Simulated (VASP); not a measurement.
Crystal: Si2Bi2Se.

```
Si Bi Se
1.0
     5.71663    0.00000    0.00000
    -2.85831    4.95075    0.00000
     0.00000    0.00000    4.52828
Si Bi Se
2 2 1
Direct
  0.33333 0.66667 0.83190
  0.66667 0.33333 0.83190
  0.33333 0.66667 0.35075
  0.66667 0.33333 0.35075
  0.00000 0.00000 0.16462
```

The cell was generated, and may not be a known phase.

| Item | Value |
| --- | --- |
| Program | VASP 6.6.1 |
| Task | relaxation of cell and atoms |
| Functional | PBE |
| Potentials or basis | VASP PAW PBE potentials, release 64 (Si, Bi_d, Se) |
| Cutoff | 500 eV |
| k mesh | 3 × 3 × 3 |
| Occupations | gaussian, width 0.15 eV |
| Spin | no spin polarisation |

At the start: pressure 17.7 GPa; volume 25.63 Å³/atom.

**Question.** Where does the relaxation end?

**Answer.** Over 15 steps the energy falls by 1193.5 meV/atom and the volume is 27.96 Å³/atom (+9.1 %); space group P6mm (No. 183, to 0.1 Å) before and after.

The path:
| step | energy change (eV) | largest force (eV/Å) | pressure (GPa) | volume (Å³) |
| --- | --- | --- | --- | --- |
| 1 | 0.0000 | 3.5221 | 17.69 | 128.16 |
| 2 | -4.6500 | 0.2920 | -6.45 | 180.72 |
| 3 | -4.6266 | 0.5990 | -3.58 | 161.83 |
| 4 | -4.7360 | 0.2370 | -5.62 | 173.13 |
| 5 | -5.7260 | 0.7170 | -2.04 | 150.27 |
| 6 | -5.7342 | 0.7734 | -1.47 | 148.61 |
| 7 | -5.8093 | 0.7618 | 0.19 | 142.73 |
| 8 | -5.8108 | 0.7595 | 0.50 | 141.79 |
| 9 | -5.8703 | 0.6002 | 0.39 | 140.57 |
| 10 | -5.9446 | 0.1630 | 0.33 | 136.95 |
| 11 | -5.9530 | 0.2225 | -0.22 | 138.64 |
| 12 | -5.9540 | 0.1980 | -0.09 | 138.21 |
| 13 | -5.9632 | 0.1103 | -0.01 | 138.51 |
| 14 | -5.9671 | 0.0808 | 0.12 | 138.87 |
| 15 | -5.9677 | 0.0435 | -0.23 | 139.79 |

Final structure:
```
CELL_PARAMETERS angstrom
5.13853 0.00000 0.00000
-2.56926 4.45009 0.00000
0.00000 0.00000 6.11302
ATOMIC_POSITIONS crystal
Si 0.33333 0.66667 0.87942
Si 0.66667 0.33333 0.87942
Bi 0.33333 0.66667 0.33309
Bi 0.66667 0.33333 0.33309
Se 0.00000 0.00000 0.10492
```

Caveat: the k points lie up to 0.47 Å⁻¹ apart in the final cell, too coarse for converged energies and pressures of a metal; a cell axis changed by over 15 % at a fixed basis, so the end point is rough; the relaxation stopped at a loose force limit of 0.08 eV/Å, so its end isn't a converged minimum.

The PBE cell relaxation behind this (5 atoms in its input) took 7.7 min of wall time on one MPI rank of Intel Xeon (Emerald Rapids). The command was `mpirun -np 1 vasp_std > vasp.out`. The host was shared with other jobs.
